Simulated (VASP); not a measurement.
# Si2W (I4/mmm) in VASP: notebook

Runs on Si2W. Level: PBEsol. Tasks: single point.

Everything below comes from runs of VASP 6.6.1. Logs are shortened: lines on timing, memory, paths and dates and some standing lists are left out, and cuts for length are marked.

**1. The cell of the first run**

The structure is tetragonal, space group I4/mmm (No. 139). The conventional cell has a = 3.154 Å, b = 3.154 Å, c = 7.886 Å, α = 90.00°, β = 90.00°, γ = 90.00°. Within 3.4 Å of Si (site symmetry 4mm) lie 5 W at 2.58 to 2.64 Å and 9 Si at 2.60 to 3.15 Å. W (site symmetry 4/mmm) has 10 Si at 2.58 to 2.64 Å and 4 W at 3.15 Å within 3.4 Å.

**2. Single point, PBEsol (biaxial strain in the a-b plane: -1.5 %)**

INCAR

```
SYSTEM = Si2W
PREC = Accurate
ENCUT = 520
EDIFF = 1E-7
ISMEAR = 0
SIGMA = 0.1
LREAL = .FALSE.
LASPH = .TRUE.
NELM = 80
ALGO = Normal
ISIF = 2
LWAVE = .FALSE.
LCHARG = .FALSE.
GGA = PS
NBANDS = 31
```

KPOINTS

```
regular mesh
0
G
  12 12 6
  0 0 0
```

POSCAR

```
Si2W
1.0
    3.1544620687      0.0000000000      0.0000000000
    0.0000000000      3.1544620687      0.0000000000
    0.0000000000      0.0000000000      7.8860741213
Si W
4 2
Direct
    0.0000000000      0.0000000000      0.3344989451
    0.5000000000      0.5000000000      0.1655010549
    0.5000000000      0.5000000000      0.8344989451
    0.0000000000      0.0000000000      0.6655010549
    0.0000000000      0.0000000000      0.0000000000
    0.5000000000      0.5000000000      0.5000000000
```

Potentials or basis: VASP PAW PBE potentials, release 64 (Si, W_sv).

Command:

```console
$ cat potpaw_PBE.64/Si/POTCAR potpaw_PBE.64/W_sv/POTCAR > POTCAR
$ mpirun -np 1 vasp_std > vasp.out
```

OUTCAR:

```text
SYSTEM = Si2W
   PREC = Accurate
   ENCUT = 520
   EDIFF = 1E-7
   ISMEAR = 0
   LREAL = .FALSE.
   LASPH = .TRUE.
   NELM = 80
   ISIF = 2
   GGA = PS

 ion  position               nearest neighbor table
   1  0.000  0.000  0.334-   6 2.58   6 2.58   6 2.58   6 2.58   2 2.60   2 2.60   2 2.60   2 2.60
                             4 2.61   5 2.64
   2  0.500  0.500  0.166-   5 2.58   5 2.58   5 2.58   5 2.58   1 2.60   1 2.60   1 2.60   1 2.60
                             3 2.61   6 2.64
   3  0.500  0.500  0.834-   5 2.58   5 2.58   5 2.58   5 2.58   4 2.60   4 2.60   4 2.60   4 2.60
                             2 2.61   6 2.64
   4  0.000  0.000  0.666-   6 2.58   6 2.58   6 2.58   6 2.58   3 2.60   3 2.60   3 2.60   3 2.60
                             1 2.61   5 2.64
   5  0.000  0.000  0.000-   2 2.58   3 2.58   2 2.58   3 2.58   2 2.58   3 2.58   2 2.58   3 2.58
                             1 2.64   4 2.64
   6  0.500  0.500  0.500-   1 2.58   4 2.58   1 2.58   4 2.58   1 2.58   4 2.58   1 2.58   4 2.58
                             3 2.64   2 2.64

  LATTYP: Found a simple tetragonal cell.
 ALAT       =     3.1544620687
 C/A-ratio  =     2.4999743061

  Lattice vectors:

 A1 = (   3.1544620687,   0.0000000000,   0.0000000000)
 A2 = (   0.0000000000,   3.1544620687,   0.0000000000)
 A3 = (   0.0000000000,   0.0000000000,   7.8860741213)

Analysis of symmetry for initial positions (statically):
=====================================================================
 Subroutine PRICEL returns following result:

  LATTYP: Found a body centered tetragonal cell.
 ALAT       =     3.1544620687
 C/A-ratio  =     2.4999743061

  Lattice vectors:

 A1 = (  -1.5772310343,   1.5772310343,   3.9430370607)
 A2 = (   1.5772310344,  -1.5772310343,   3.9430370606)
 A3 = (   1.5772310343,   1.5772310344,  -3.9430370607)

   2 primitive cells build up your supercell.

 Routine SETGRP: Setting up the symmetry group for a
 simple tetragonal supercell.

 Subroutine GETGRP returns: Found 16 space group operations
 (whereof 16 operations were pure point group operations)
 out of a pool of 16 trial point group operations.

The static configuration has the point symmetry D_4h.

Analysis of symmetry for dynamics (positions and initial velocities):
=====================================================================
 Subroutine PRICEL returns following result:

  LATTYP: Found a body centered tetragonal cell.
 ALAT       =     3.1544620687
 C/A-ratio  =     2.4999743061

  Lattice vectors:

 A1 = (  -1.5772310343,   1.5772310343,   3.9430370607)
 A2 = (   1.5772310344,  -1.5772310343,   3.9430370606)
 A3 = (   1.5772310343,   1.5772310344,  -3.9430370607)

   2 primitive cells build up your supercell.

 Routine SETGRP: Setting up the symmetry group for a
 simple tetragonal supercell.

 Subroutine GETGRP returns: Found 16 space group operations
 (whereof 16 operations were pure point group operations)
 out of a pool of 16 trial point group operations.

The dynamic configuration has the point symmetry D_4h.

 Subroutine INISYM returns: Found 16 space group operations
 (whereof 16 operations are pure point group operations),
 and found     2 'primitive' translations

----------------------------------------------------------------------------------------

                                     Primitive cell

  volume of cell :      39.2357

  direct lattice vectors                    reciprocal lattice vectors
    -1.577231034  1.577231034  3.943037061     0.000000000  0.317011262  0.126805808
     1.577231034 -1.577231034  3.943037061     0.317011262  0.000000000  0.126805808
     1.577231034  1.577231034 -3.943037061     0.317011262  0.317011262 -0.000000000

  length of vectors
     4.530215970  4.530215970  4.530215970     0.341432062  0.341432062  0.448321626

  position of ions in fractional coordinates (direct lattice)
     0.334498945  0.334498945  1.000000000
     0.665501055  0.665501055  1.000000000
     0.000000000  0.000000000  0.000000000

  ion indices of the primitive-cell ions
   primitive index   ion index
                 1           1
                 2           4
                 3           5

----------------------------------------------------------------------------------------

 KPOINTS: regular mesh

Automatic generation of k-mesh.
 Grid dimensions read from file:
 generate k-points for:   12   12    6

 Generating k-lattice:

  Cartesian coordinates                     Fractional coordinates (reciprocal lattice)
     0.026417605  0.000000000  0.000000000     0.083333333  0.000000000  0.000000000
     0.000000000  0.026417605  0.000000000     0.000000000  0.083333333  0.000000000
     0.000000000  0.000000000  0.021134301     0.000000000  0.000000000  0.166666667

  Length of vectors
     0.026417605  0.026417605  0.021134301

  Shift w.r.t. Gamma in fractional coordinates (k-lattice)
     0.000000000  0.000000000  0.000000000

 Subroutine IBZKPT returns following result:
 ===========================================

 Found    112 irreducible k-points:

 Following reciprocal coordinates:
            Coordinates               Weight
  0.000000  0.000000  0.000000      1.000000
  0.083333  0.000000  0.000000      4.000000
  0.166667  0.000000  0.000000      4.000000
  0.250000  0.000000  0.000000      4.000000
  0.333333  0.000000  0.000000      4.000000
  0.416667  0.000000  0.000000      4.000000
[... 16 lines left out ...]
  0.333333  0.333333  0.000000      4.000000
  0.416667  0.333333  0.000000      8.000000
 [... further k-points ...]
   k-points           NKPTS =    112   k-points in BZ     NKDIM =    112   number of bands    NBANDS=     31
   number of dos      NEDOS =    301   number of ions     NIONS =      6
   total plane-waves  NPLWV =  34560
   dimension x,y,z NGX =    24 NGY =   24 NGZ =   60
   dimension x,y,z NGXF=    48 NGYF=   48 NGZF=  120
   ions per type =               4   2
   NGX,Y,Z   is equivalent  to a cutoff of  12.65, 12.65, 12.65 a.u.
   NGXF,Y,Z  is equivalent  to a cutoff of  25.30, 25.30, 25.30 a.u.
 SYSTEM =  Si2W
   PREC   = accura    normal or accurate (medium, high low for compatibility)
   ISTART =      0    job   : 0-new  1-cont  2-samecut
   ICHARG =      2    charge: 1-file 2-atom 10-const
   ISPIN  =      1    spin polarized calculation?
   LNONCOLLINEAR =      F non collinear calculations
   LSORBIT =      F    spin-orbit coupling
   LASPH  =      T    aspherical Exc in radial PAW
   ENCUT  =  520.0 eV  38.22 Ry    6.18 a.u.   5.87  5.87 14.66*2*pi/ulx,y,z
   NELM   =     80;   NELMIN=  2; NELMDL= -5     # of ELM steps
   EDIFF  = 0.1E-06   stopping-criterion for ELM
   LREAL  =      F    real-space projection
   EDIFFG = 0.1E-05   stopping-criterion for IOM
   NSW    =      0    number of steps for IOM
   IBRION =     -1    ionic relax: 0-MD 1-quasi-New 2-CG
   NFREE  =      0    steps in history (QN), initial steepest desc. (CG)
   ISIF   =      2    stress and relaxation
   ISYM   =      2    0-nonsym 1-usesym 2-fastsym
   POTIM  = 0.5000    time-step for ionic-motion
   TEBEG  =    0.0;   TEEND  =   0.0 temperature during run
   PSTRESS=    0.0 pullay stress
   NELECT =      44.0000    total number of electrons
   NUPDOWN=      -1.0000    fix difference up-down
   EMIN   =  10.00;   EMAX   =-10.00  energy-range for DOS
   EFERMI =   0.00;   METHOD = LEGACY
   ISMEAR =     0;   SIGMA  =   0.10  broadening in eV -4-tet -1-fermi 0-gaus
   EFERMI_NEDOS =   21; number of points for ismear=-14 and -15
   IALGO  =     38    algorithm
   IMIX   =      4    mixing-type and parameters
     AMIX     =   0.40;   BMIX     =  1.00
     AMIX_MAG =   1.60;   BMIX_MAG =  1.00
  volume/ion in A,a.u.               =      13.08        88.26
  Fermi-wavevector in a.u.,A,eV,Ry     =   1.349963  2.551060 24.795262  1.822400
  Thomas-Fermi vector in A             =   2.477507
   LORBIT       =      0    0 simple, 1 ext, 2 COOP (PROOUT), +10 PAW based schemes
   GGA     = PS    functional components
   LHFCALC =     F    Hartree Fock is set to
   AEXX    =    0.0000 exact exchange contribution
   IVDW    =     0    specifies the selected vdW correction
   LEPSILON=     F    determine dielectric tensor
   LRPA    =     F    only Hartree local field effects (RPA)
 non-spin polarized calculation
 Gauss-broadening in eV      SIGMA  =   0.10
  energy-cutoff  :      520.00
  volume of cell :       78.47
 maximum number of plane-waves:      2144
 NGX is ok and might be reduce to    24

 number of electron      44.0000001 magnetization

 Free energy of the ion-electron system (eV)
  ---------------------------------------------------
  ext. energy  EPLUGINS =         0.00000000
  ---------------------------------------------------
  free energy    TOTEN  =       -53.21093332 eV

  energy without entropy =      -53.20740225  energy(sigma->0) =      -53.20916779

 E-fermi :  12.4122     XC(G=0): -12.7525

 val. band max:       12.3946348182   @ k =   0.0833   0.0000   0.1667
 cond. band min:      12.4366560292   @ k =   0.0000   0.0000   0.1667
 fundamental gap:      0.0420212109
 Fermi energy:        12.4122017897

 k-point     1 :       0.0000    0.0000    0.0000
  band No.  band energies     occupation
      1     -61.4287      2.00000
      2     -61.4285      2.00000
      3     -25.7613      2.00000
      4     -25.7429      2.00000
      5     -25.6689      2.00000
      6     -25.6689      2.00000
[... 23 lines left out ...]
     30      16.9158      0.00000
     31      17.4163      0.00000

 k-point     2 :       0.0833    0.0000    0.0000
  band No.  band energies     occupation
      1     -61.4280      2.00000
      2     -61.4278      2.00000
      3     -25.7588      2.00000
      4     -25.7411      2.00000
      5     -25.6872      2.00000
      6     -25.6860      2.00000
[... 23 lines left out ...]
     30      16.8750      0.00000
     31      17.6947      0.00000

 k-point     3 :       0.1667    0.0000    0.0000
  band No.  band energies     occupation
      1     -61.4262      2.00000
      2     -61.4260      2.00000
      3     -25.7521      2.00000
      4     -25.7368      2.00000
      5     -25.7363      2.00000
      6     -25.7358      2.00000
[... 703 lines left out ...]
     30      16.8541      0.00000
     31      17.6715      0.00000

 k-point    24 :       0.4167    0.3333    0.0000
  band No.  band energies     occupation
      1     -61.4119      2.00000
      2     -61.4119      2.00000
      3     -25.8898      2.00000
      4     -25.8898      2.00000
      5     -25.8368      2.00000
      6     -25.8365      2.00000
[... 23 lines left out ...]
     30      16.6438      0.00000
     31      17.6684      0.00000

 [... further k-points ...]

------------------------ aborting loop because EDIFF is reached ----------------------------------------

  FORCE on cell =-STRESS in cart. coord.  units (eV):
  Direction    XX          YY          ZZ          XY          YZ          ZX
  --------------------------------------------------------------------------------------
  -------------------------------------------------------------------------------------
  Total        4.1768379      4.1768379     -0.5946394      0.0000000      0.0000000      0.0000000
  in kB       85.2799100     85.2799100    -12.1409528      0.0000000      0.0000000      0.0000000
  external PRESSURE =      52.8062891 kB  Pullay stress =       0.0000000 kB

 VOLUME and BASIS-vectors are now :
 -----------------------------------------------------------------------------
  energy-cutoff  :      520.00
  volume of cell :       78.47
      direct lattice vectors                 reciprocal lattice vectors
     3.154462069  0.000000000  0.000000000     0.317011262  0.000000000  0.000000000
     0.000000000  3.154462069  0.000000000     0.000000000  0.317011262  0.000000000
     0.000000000  0.000000000  7.886074121     0.000000000  0.000000000  0.126805808

 POSITION                                       TOTAL-FORCE (eV/Angst)
 -----------------------------------------------------------------------------------
      0.00000      0.00000      2.63788        -0.000000     -0.000000     -0.060806
      1.57723      1.57723      1.30515        -0.000000      0.000000      0.060806
      1.57723      1.57723      6.58092         0.000000      0.000000     -0.060806
      0.00000      0.00000      5.24819         0.000000     -0.000000      0.060806
      0.00000      0.00000      0.00000        -0.000000     -0.000000      0.000000
      1.57723      1.57723      3.94304         0.000000      0.000000      0.000000
 -----------------------------------------------------------------------------------
    total drift:                                0.000000      0.000000     -0.000000

  FREE ENERGIE OF THE ION-ELECTRON SYSTEM (eV)
  ---------------------------------------------------
  free  energy   TOTEN  =       -53.2109333233 eV

  energy  without entropy=      -53.2074022499  energy(sigma->0) =      -53.20916779
```

Run time: 99 s. Hardware: 1 thread of AMD EPYC 9R45 (Zen 5), shared host; peak memory 0.3 GiB.

What came out:

| Item | Value |
| --- | --- |
| Free energy | -53.2109 eV |
| Pressure | 5.3 GPa |
| Largest force | 0.061 eV/Å |
| Band gap on the k mesh | zero (bands 22 and 23 overlap by 1.18 eV) |

Forces in eV/Å, atoms in the order of the input:
```
Si   0.000  0.000 -0.061
Si   0.000  0.000  0.061
Si   0.000  0.000 -0.061
Si   0.000  0.000  0.061
W    0.000  0.000  0.000
W    0.000  0.000  0.000
```

Stress tensor (GPa, compression positive):
```
 8.53  0.00  0.00
 0.00  8.53  0.00
 0.00  0.00 -1.21
```

Caveat: the cell differs from its parent crystal (biaxial strain in the a-b plane: -1.5 %); the stress differs along the axes, from -1 to 9 GPa; the PAW data sets were made with another functional, which shifts forces and pressure a little; spin-orbit coupling is left out, which moves the levels of the heavy elements.

**3. Single point, PBEsol**

This run uses another cell than the first one, of 13.36 Å³/atom.

INCAR

```
PREC = Accurate ; ENCUT = 520
EDIFF = 1E-7 ; ISMEAR = 0
SIGMA = 0.15 ; LREAL = F
LASPH = T ; NELM = 60
ALGO = Normal ; ISIF = 2
LWAVE = F ; LCHARG = T
GGA = PS ; LVHAR = T
NBANDS = 31 ; KPAR = 8
```

KPOINTS

```
Automatic mesh
0
Gamma
  16 16 16
```

POSCAR

```
Si2W
1.0
    0.0000000000      3.2024995622      0.0000000000
    1.6012497811      1.6012497811     -3.9078662644
   -4.8037493433      1.6012497811     -3.9078662644
Si W
4 2
Direct
    0.3344989450      0.9982515824      0.3327505275
    0.3344989450      0.4982515824      0.8327505275
    0.6655010550      0.5017484176      0.1672494725
    0.6655010550      0.0017484176      0.6672494725
    0.0000000000      0.0000000000      0.0000000000
    0.0000000000      0.5000000000      0.5000000000
```

Potentials or basis: VASP PAW PBE potentials, release 64 (Si, W_sv).

Command:

```console
$ cat potpaw_PBE.64/Si/POTCAR potpaw_PBE.64/W_sv/POTCAR > POTCAR
$ mpirun -np 8 vasp_std > vasp.out
```

Wall time 10 min (8 MPI ranks of Intel Xeon Platinum 8259CL at 2.50GHz (Skylake/Cascade Lake), shared host); peak memory 1.9 GiB.

The run converged. Its results:

| Quantity | Value |
| --- | --- |
| Free energy | -53.2826 eV |
| Pressure | 0.4 GPa |
| Largest force | 0.006 eV/Å |
| Band gap on the k mesh | zero (bands 22 and 23 overlap by 1.30 eV) |

Forces in eV/Å, atoms in the order of the input:
```
Si   0.000  0.000 -0.006
Si   0.000  0.000 -0.006
Si   0.000  0.000  0.006
Si   0.000  0.000  0.006
W    0.000  0.000  0.000
W    0.000  0.000  0.000
```

Levels at points of the mesh, in eV from the Fermi level:
```csv
k point,band 19,band 20,band 21,band 22,band 23,band 24,band 25,band 26
"(0.00, 0.00, 0.00)",-2.81,-2.81,-0.45,0.63,2.73,2.82,2.83,2.87
"(0.50, 0.00, 0.00)",-2.81,-2.81,-1.74,-0.45,2.73,2.82,2.83,3.00
"(0.00, 0.50, 0.00)",-2.10,-2.10,-0.48,-0.48,0.81,0.81,2.36,2.36
"(0.50, 0.50, 0.00)",-2.51,-2.51,-2.32,-2.32,1.06,1.06,2.44,2.44
"(0.00, 0.00, 0.50)",-2.22,-2.22,-1.37,-1.37,1.30,1.30,2.25,2.25
"(0.00, 0.50, 0.50)",-0.82,-0.82,-0.51,-0.51,-0.45,0.81,2.73,2.82
```

Caveat: the PAW data sets were made with another functional, which shifts forces and pressure a little; spin-orbit coupling is left out, which moves the levels of the heavy elements.

**4. Single point, PBEsol (biaxial strain in the a-b plane: -4.5 %, then relaxed in part)**

INCAR

```
SYSTEM = Si2W
PREC = Accurate
ENCUT = 520
EDIFF = 1E-6
ISMEAR = 0
SIGMA = 0.1
LREAL = .FALSE.
LASPH = .TRUE.
NELM = 100
ALGO = Fast
ISIF = 2
LWAVE = .FALSE.
LCHARG = .FALSE.
GGA = PS
NBANDS = 31
```

KPOINTS

```
regular mesh
0
G
  12 12 6
  0 0 0
```

POSCAR

```
Si2W
1.0
    3.0583870818      0.0000000000      0.0000000000
    0.0000000000      3.0583870818      0.0000000000
    0.0000000000      0.0000000000      7.9782784356
Si W
4 2
Direct
    0.0000000000      0.0000000000      0.3332866281
    0.5000000000      0.5000000000      0.1667133719
    0.5000000000      0.5000000000      0.8332866281
    0.0000000000      0.0000000000      0.6667133719
    0.0000000000      0.0000000000      0.0000000000
    0.5000000000      0.5000000000      0.5000000000
```

Command:

```console
$ cat potpaw_PBE.64/Si/POTCAR potpaw_PBE.64/W_sv/POTCAR > POTCAR
$ mpirun -np 1 vasp_std > vasp.out
```

Run time: 6.5 min. Hardware: 1 thread of Oxide Virtual Turin-like, shared host; peak memory 0.29 GiB.

The run converged. Its results:

| Quantity | Value |
| --- | --- |
| Free energy | -52.6696 eV |
| Pressure | 19.2 GPa |
| Largest force | 0.011 eV/Å |
| Band gap on the k mesh | zero (bands 22 and 23 overlap by 1.53 eV) |

Forces in eV/Å, atoms in the order of the input:
```
Si   0.000  0.000 -0.011
Si   0.000  0.000  0.011
Si   0.000  0.000 -0.011
Si   0.000  0.000  0.011
W    0.000  0.000  0.000
W    0.000  0.000  0.000
```

Stress tensor (GPa, compression positive):
```
28.62  0.00  0.00
 0.00 28.62  0.00
 0.00  0.00  0.42
```

Levels at points of the mesh, in eV from the Fermi level:
| k point | band 20 | band 21 | band 22 | band 23 | band 24 | band 25 |
| --- | --- | --- | --- | --- | --- | --- |
| (0.00, 0.00, 0.00) | -0.71 | -0.49 | -0.49 | 1.05 | 1.20 | 2.49 |
| (0.50, 0.00, 0.00) | -2.68 | -0.61 | -0.61 | 1.71 | 1.71 | 3.65 |
| (0.50, 0.50, 0.00) | -4.17 | -1.71 | -1.71 | 2.30 | 2.30 | 3.13 |
| (0.00, 0.00, 0.50) | -2.27 | 1.13 | 1.13 | 1.83 | 1.83 | 1.83 |
| (0.50, 0.00, 0.50) | -2.72 | -0.42 | -0.42 | 3.23 | 3.23 | 3.29 |
| (0.50, 0.50, 0.50) | -2.85 | -2.85 | -2.85 | -0.23 | -0.23 | 3.68 |

Caveat: the cell differs from its parent crystal (biaxial strain in the a-b plane: -4.5 %, then relaxed in part); the stress differs along the axes, from 0 to 29 GPa; the PAW data sets were made with another functional, which shifts forces and pressure a little; spin-orbit coupling is left out, which moves the levels of the heavy elements.

**5. Summary**

```csv
cell,k mesh,smearing,gap on the mesh (eV),pressure (GPa),largest force (eV/Å)
"a = 3.154, b = 3.154, c = 7.886 Å, 6 atoms, atomic positions A",12 × 12 × 6,gaussian 0.1 eV,none,5.3,0.06
"a = 3.202, b = 4.517, c = 6.396 Å, angles 69.4, 75.5, 69.2°, 6 atoms, atomic positions B",16 × 16 × 16,gaussian 0.15 eV,none,0.4,0.01
"a = 3.058, b = 3.058, c = 7.978 Å, 6 atoms, atomic positions C",12 × 12 × 6,gaussian 0.1 eV,none,19.2,0.01
```

Alike in all rows: task single point; level PBEsol; potentials or basis VASP PAW PBE potentials, release 64 (Si, W_sv); no spin polarisation; cutoff (eV) 520.

Caveats: the PAW data sets were made with another functional, which shifts forces and pressure a little; spin-orbit coupling is left out, which moves the levels of the heavy elements; the stress differs along the axes, from -1 to 9 GPa (at least some runs); the stress differs along the axes, from 0 to 29 GPa (at least some runs).

Total energies depend on the potentials used, so only differences within one code and one set of settings carry meaning.

The gap in the log of VASP goes by the Fermi energy; the results here count the filled bands.